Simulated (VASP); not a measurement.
# Te2Mo (P4/mmm) in VASP: further runs

Runs on Te2Mo. Level: PBE. Tasks: relaxation of cell and atoms, single point.

All numbers are computed with VASP 6.6.1; they aren't measurements. Logs are shortened: lines on timing, memory, paths and dates and some standing lists are left out, and cuts for length are marked.

### Step 1. The cell of the first run

Symmetry: P4/mmm, No. 123, tetragonal system. Conventional cell: a = 3.286 Å, b = 3.286 Å, c = 8.095 Å, α = 90.00°, β = 90.00°, γ = 90.00°. Te (site symmetry 4mm) has 4 Mo at 2.87 Å and 5 Te at 3.29 to 3.36 Å within 3.8 Å. Mo (site symmetry 4/mmm) has 8 Te at 2.87 Å and 4 Mo at 3.29 Å within 3.8 Å.

The cell was generated, and may not be a known phase.

### Step 2. Relaxation of cell and atoms, PBE

Input file INCAR:

```
SYSTEM = Te2Mo
PREC     = Accurate       ! precision mode
ENCUT    = 600            ! plane-wave cutoff, eV
EDIFF    = 1E-6           ! SCF threshold, eV
ISMEAR   = 0              ! smearing method
SIGMA    = 0.1            ! smearing width, eV
LREAL    = .False.        ! projectors in reciprocal space
LASPH    = .True.         ! aspherical terms in the spheres
NELM     = 60             ! most SCF steps
ALGO     = Normal         ! electronic algorithm
ISIF     = 3              ! what is computed and relaxed
LWAVE    = .False.        ! write WAVECAR
LCHARG   = .False.        ! write CHGCAR
GGA      = PE             ! functional
IBRION   = 2              ! ionic algorithm
NSW      = 100            ! ionic steps
EDIFFG   = -0.01          ! ionic threshold
```

Input file KPOINTS:

```
Automatic mesh
0
Gamma
  14 14 6
  0 0 0
```

Input file POSCAR:

```
Te2Mo
1.0
    3.2861266026      0.0000000000      0.0000000000
    0.0000000000      3.2861266026      0.0000000000
    0.0000000000      0.0000000000      8.0952704674
Te Mo
2 1
Direct
    0.0000000000      0.0000000000      0.7074373735
    0.0000000000      0.0000000000      0.2925626265
    0.5000000000      0.5000000000      0.5000000000
```

Potentials or basis: VASP PAW PBE potentials, release 64 (Te, Mo_sv).

On the command line:

```console
cat potpaw_PBE.64/Te/POTCAR potpaw_PBE.64/Mo_sv/POTCAR > POTCAR
mpirun -np 1 vasp_std > vasp.out
```

OUTCAR:

```text
SYSTEM = Te2Mo
   PREC = Accurate
   ENCUT = 600
   EDIFF = 1E-6
   ISMEAR = 0
   LREAL = .False.
   LASPH = .True.
   NELM = 60
   ISIF = 3
   GGA = PE
   IBRION = 2
   NSW = 100
   EDIFFG = -0.01

 ion  position               nearest neighbor table
   1  0.000  0.000  0.707-   3 2.87   3 2.87   3 2.87   3 2.87   2 3.36
   2  0.000  0.000  0.293-   3 2.87   3 2.87   3 2.87   3 2.87   1 3.36
   3  0.500  0.500  0.500-   1 2.87   2 2.87   1 2.87   2 2.87   1 2.87   2 2.87   1 2.87   2 2.87

  LATTYP: Found a simple tetragonal cell.
 ALAT       =     3.2861266026
 C/A-ratio  =     2.4634688332

  Lattice vectors:

 A1 = (   3.2861266026,   0.0000000000,   0.0000000000)
 A2 = (   0.0000000000,   3.2861266026,   0.0000000000)
 A3 = (   0.0000000000,   0.0000000000,   8.0952704674)

Analysis of symmetry for initial positions (statically):
=====================================================================
 Subroutine PRICEL returns:
 Original cell was already a primitive cell.

 Routine SETGRP: Setting up the symmetry group for a
 simple tetragonal supercell.

 Subroutine GETGRP returns: Found 16 space group operations
 (whereof 16 operations were pure point group operations)
 out of a pool of 16 trial point group operations.

The static configuration has the point symmetry D_4h.

Analysis of symmetry for dynamics (positions and initial velocities):
=====================================================================
 Subroutine PRICEL returns:
 Original cell was already a primitive cell.

 Routine SETGRP: Setting up the symmetry group for a
 simple tetragonal supercell.

 Subroutine GETGRP returns: Found 16 space group operations
 (whereof 16 operations were pure point group operations)
 out of a pool of 16 trial point group operations.

The dynamic configuration has the point symmetry D_4h.

 Subroutine INISYM returns: Found 16 space group operations
 (whereof 16 operations are pure point group operations),
 and found     1 'primitive' translations

----------------------------------------------------------------------------------------

                                     Primitive cell

  volume of cell :      87.4178

  direct lattice vectors                    reciprocal lattice vectors
     3.286126603  0.000000000  0.000000000     0.304309639  0.000000000  0.000000000
     0.000000000  3.286126603  0.000000000     0.000000000  0.304309639  0.000000000
     0.000000000  0.000000000  8.095270467     0.000000000  0.000000000  0.123528918

  length of vectors
     3.286126603  3.286126603  8.095270467     0.304309639  0.304309639  0.123528918

  position of ions in fractional coordinates (direct lattice)
     0.000000000  0.000000000  0.707437373
     0.000000000  0.000000000  0.292562627
     0.500000000  0.500000000  0.500000000

  ion indices of the primitive-cell ions
   primitive index   ion index
                 1           1
                 2           2
                 3           3

----------------------------------------------------------------------------------------

 KPOINTS: Automatic mesh

Automatic generation of k-mesh.
 Grid dimensions read from file:
 generate k-points for:   14   14    6

 Generating k-lattice:

  Cartesian coordinates                     Fractional coordinates (reciprocal lattice)
[... 58 lines left out ...]
   ENCUT  =  600.0 eV  44.10 Ry    6.64 a.u.   6.56  6.56 16.17*2*pi/ulx,y,z
   NELM   =     60;   NELMIN=  2; NELMDL= -5     # of ELM steps
   EDIFF  = 0.1E-05   stopping-criterion for ELM
   LREAL  =      F    real-space projection
   EDIFFG = -.1E-01   stopping-criterion for IOM
   NSW    =    100    number of steps for IOM
   IBRION =      2    ionic relax: 0-MD 1-quasi-New 2-CG
   NFREE  =      1    steps in history (QN), initial steepest desc. (CG)
   ISIF   =      3    stress and relaxation
   ISYM   =      2    0-nonsym 1-usesym 2-fastsym
   POTIM  = 0.5000    time-step for ionic-motion
   TEBEG  =    0.0;   TEEND  =   0.0 temperature during run
   PSTRESS=    0.0 pullay stress
   NELECT =      26.0000    total number of electrons
   NUPDOWN=      -1.0000    fix difference up-down
   EMIN   =  10.00;   EMAX   =-10.00  energy-range for DOS
   EFERMI =   0.00;   METHOD = LEGACY
   ISMEAR =     0;   SIGMA  =   0.10  broadening in eV -4-tet -1-fermi 0-gaus
   EFERMI_NEDOS =   21; number of points for ismear=-14 and -15
   IALGO  =     38    algorithm
   IMIX   =      4    mixing-type and parameters
     AMIX     =   0.40;   BMIX     =  1.00
     AMIX_MAG =   1.60;   BMIX_MAG =  1.00
  volume/ion in A,a.u.               =      29.14       196.64
  Fermi-wavevector in a.u.,A,eV,Ry     =   1.092780  2.065054 16.247636  1.194168
  Thomas-Fermi vector in A             =   2.229052
   LORBIT       =      0    0 simple, 1 ext, 2 COOP (PROOUT), +10 PAW based schemes
   GGA     = PE    functional components
   LHFCALC =     F    Hartree Fock is set to
   AEXX    =    0.0000 exact exchange contribution
   IVDW    =     0    specifies the selected vdW correction
   LEPSILON=     F    determine dielectric tensor
   LRPA    =     F    only Hartree local field effects (RPA)
 conjugate gradient relaxation of ions
 non-spin polarized calculation
 Gauss-broadening in eV      SIGMA  =   0.10
  energy-cutoff  :      600.00
  volume of cell :       87.42
 maximum number of plane-waves:      2965
 NGX is ok and might be reduce to    28

--------------------------------------- Ionic step        1  -------------------------------------------

 number of electron      26.0000000 magnetization

 Free energy of the ion-electron system (eV)
  ---------------------------------------------------
  ext. energy  EPLUGINS =         0.00000000
  ---------------------------------------------------
  free energy    TOTEN  =       -17.36928663 eV

  energy without entropy =      -17.36367346  energy(sigma->0) =      -17.36648005

------------------------ aborting loop because EDIFF is reached ----------------------------------------

  FORCE on cell =-STRESS in cart. coord.  units (eV):
  Direction    XX          YY          ZZ          XY          YZ          ZX
  --------------------------------------------------------------------------------------
  -------------------------------------------------------------------------------------
  Total       -0.0165455     -0.0165455      0.0341102      0.0000000      0.0000000      0.0000000
  in kB       -0.3032423     -0.3032423      0.6251658      0.0000000      0.0000000      0.0000000
  external PRESSURE =       0.0062271 kB  Pullay stress =       0.0000000 kB

 VOLUME and BASIS-vectors are now :
 -----------------------------------------------------------------------------
  energy-cutoff  :      600.00
  volume of cell :       87.42
      direct lattice vectors                 reciprocal lattice vectors
     3.286126603  0.000000000  0.000000000     0.304309639  0.000000000  0.000000000
     0.000000000  3.286126603  0.000000000     0.000000000  0.304309639  0.000000000
     0.000000000  0.000000000  8.095270467     0.000000000  0.000000000  0.123528918

 POSITION                                       TOTAL-FORCE (eV/Angst)
 -----------------------------------------------------------------------------------
      0.00000      0.00000      5.72690         0.000000     -0.000000      0.013724
      0.00000      0.00000      2.36837        -0.000000      0.000000     -0.013724
      1.64306      1.64306      4.04764         0.000000     -0.000000      0.000000
 -----------------------------------------------------------------------------------
    total drift:                                0.000000      0.000000      0.000000

  FREE ENERGIE OF THE ION-ELECTRON SYSTEM (eV)
  ---------------------------------------------------
  free  energy   TOTEN  =       -17.3692866332 eV

  energy  without entropy=      -17.3636734598  energy(sigma->0) =      -17.36648005

--------------------------------------- Ionic step        2  -------------------------------------------

 number of electron      26.0000000 magnetization

 Free energy of the ion-electron system (eV)
  ---------------------------------------------------
  ext. energy  EPLUGINS =         0.00000000
  ---------------------------------------------------
  free energy    TOTEN  =       -17.36930189 eV

  energy without entropy =      -17.36373712  energy(sigma->0) =      -17.36651951

 E-fermi :   6.8611     XC(G=0):  -9.3100

 val. band max:        6.8374855340   @ k =   0.1429   0.0000   0.0000
 cond. band min:       6.8743118843   @ k =   0.5000   0.2143   0.1667
 fundamental gap:      0.0368263504
 Fermi energy:         6.8610895443

 k-point     1 :       0.0000    0.0000    0.0000
  band No.  band energies     occupation
      1     -54.2297      2.00000
      2     -28.3165      2.00000
      3     -28.3165      2.00000
      4     -28.2466      2.00000
      5      -6.9378      2.00000
      6      -5.7118      2.00000
[... 457 lines left out ...]
      4     -28.2172      2.00000
      5      -5.1571      2.00000
      6      -4.3828      2.00000
[... 9 lines left out ...]
     16       8.7077      0.00000
     17       9.7948      0.00000

 [... further k-points ...]

------------------------ aborting loop because EDIFF is reached ----------------------------------------

  FORCE on cell =-STRESS in cart. coord.  units (eV):
  Direction    XX          YY          ZZ          XY          YZ          ZX
  --------------------------------------------------------------------------------------
  -------------------------------------------------------------------------------------
  Total       -0.0050495     -0.0050495     -0.0210134      0.0000000      0.0000000      0.0000000
  in kB       -0.0925448     -0.0925448     -0.3851230      0.0000000      0.0000000      0.0000000
  external PRESSURE =      -0.1900709 kB  Pullay stress =       0.0000000 kB

 VOLUME and BASIS-vectors are now :
 -----------------------------------------------------------------------------
  energy-cutoff  :      600.00
  volume of cell :       87.42
      direct lattice vectors                 reciprocal lattice vectors
     3.285252277  0.000000000  0.000000000     0.304390627 -0.000000000  0.000000000
     0.000000000  3.285252277  0.000000000     0.000000000  0.304390627  0.000000000
    -0.000000000  0.000000000  8.099710906     0.000000000 -0.000000000  0.123461197

 POSITION                                       TOTAL-FORCE (eV/Angst)
 -----------------------------------------------------------------------------------
     -0.00000      3.28525      5.73070         0.000000      0.000000     -0.002765
      3.28525      0.00000      2.36901        -0.000000     -0.000000      0.002765
      1.64263      1.64263      4.04986         0.000000      0.000000      0.000000
 -----------------------------------------------------------------------------------
    total drift:                                0.000000      0.000000      0.000000

  FREE ENERGIE OF THE ION-ELECTRON SYSTEM (eV)
  ---------------------------------------------------
  free  energy   TOTEN  =       -17.3693018925 eV

  energy  without entropy=      -17.3637371240  energy(sigma->0) =      -17.36651951

 reached required accuracy - stopping structural energy minimisation
```

Wall time 5.5 min (1 thread of AMD EPYC 7R13, shared host); peak memory 0.43 GiB.

What came out:

- Free energy: -17.3693 eV
- Energy gained by relaxing: 0.0 meV/atom
- Ionic steps: 2
- Pressure after relaxing: 0.0 GPa
- Band gap on the k mesh: zero (bands 13 and 14 overlap by 0.73 eV)

Forces in eV/Å, atoms in the order of the input:
```
Te   0.000  0.000 -0.003
Te   0.000  0.000  0.003
Mo   0.000  0.000  0.000
```

Final structure:
```yaml
crystal:
  lattice:
    - [3.28525, 0.00000, 0.00000]
    - [0.00000, 3.28525, 0.00000]
    - [0.00000, 0.00000, 8.09971]
  atoms:
    - { symbol: Te, position: [0.00000, 0.00000, 0.70752] }
    - { symbol: Te, position: [0.00000, 0.00000, 0.29248] }
    - { symbol: Mo, position: [0.50000, 0.50000, 0.50000] }
```

Caveat: spin-orbit coupling is left out, which moves the levels of the heavy elements; this functional lacks dispersion, which binds layers or chains, so the pressure and a relaxed spacing across them are unreliable.

### Step 3. Single point, PBE

Input file INCAR:

```
SYSTEM = Te2Mo
PREC = Accurate
ENCUT = 500
EDIFF = 1E-6
ISMEAR = 0
SIGMA = 0.1
LREAL = .False.
LASPH = .True.
NELM = 120
ALGO = Normal
ISIF = 2
LWAVE = .False.
LCHARG = .True.
GGA = PE
LELF = .True.
LVHAR = .True.
NBANDS = 20
GGA_COMPAT = .False.
```

KPOINTS is that of step 2.

POSCAR is that of step 2.

Potentials or basis: VASP PAW PBE potentials, release 64 (Te, Mo_sv).

On the command line:

```console
cat potpaw_PBE.64/Te/POTCAR potpaw_PBE.64/Mo_sv/POTCAR > POTCAR
mpirun -np 1 vasp_std > vasp.out
```

Run time: 4.5 min. Hardware: 1 thread of Intel Xeon 8481C, shared host; peak memory 0.35 GiB.

It converged, with:

```yaml
Free_energy: -17.3692 eV
Pressure: 0.0 GPa
Largest_force: 0.014 eV/Å
Band_gap_on_the_k_mesh: zero (bands 13 and 14 overlap by 0.73 eV)
```

Forces in eV/Å, atoms in the order of the input:
```
Te   0.000  0.000  0.014
Te   0.000  0.000 -0.014
Mo   0.000  0.000  0.000
```

Stress tensor (GPa, compression positive):
```
-0.01  0.00  0.00
 0.00 -0.01  0.00
 0.00  0.00  0.08
```

Levels at points of the mesh, in eV from the Fermi level:
```
           k point  band 11  band 12  band 13  band 14  band 15  band 16
(0.00, 0.00, 0.00)    -1.80    -0.76     0.30     0.30     0.39     3.83
(0.50, 0.00, 0.00)    -2.17    -2.14    -0.22     1.49     2.12     3.11
(0.50, 0.50, 0.00)    -3.96    -1.06     0.69     1.74     1.75     1.75
(0.00, 0.00, 0.50)    -1.81    -0.37     0.32     0.32     0.39     3.77
(0.50, 0.00, 0.50)    -2.13    -2.13    -0.22     1.57     2.10     2.62
(0.50, 0.50, 0.50)    -3.80    -1.05     0.20     1.58     1.58     1.74
```

Caveat: spin-orbit coupling is left out, which moves the levels of the heavy elements; this functional lacks dispersion, which binds layers or chains, so the pressure and a relaxed spacing across them are unreliable.

The gap in the log of VASP goes by the Fermi energy; the results here count the filled bands.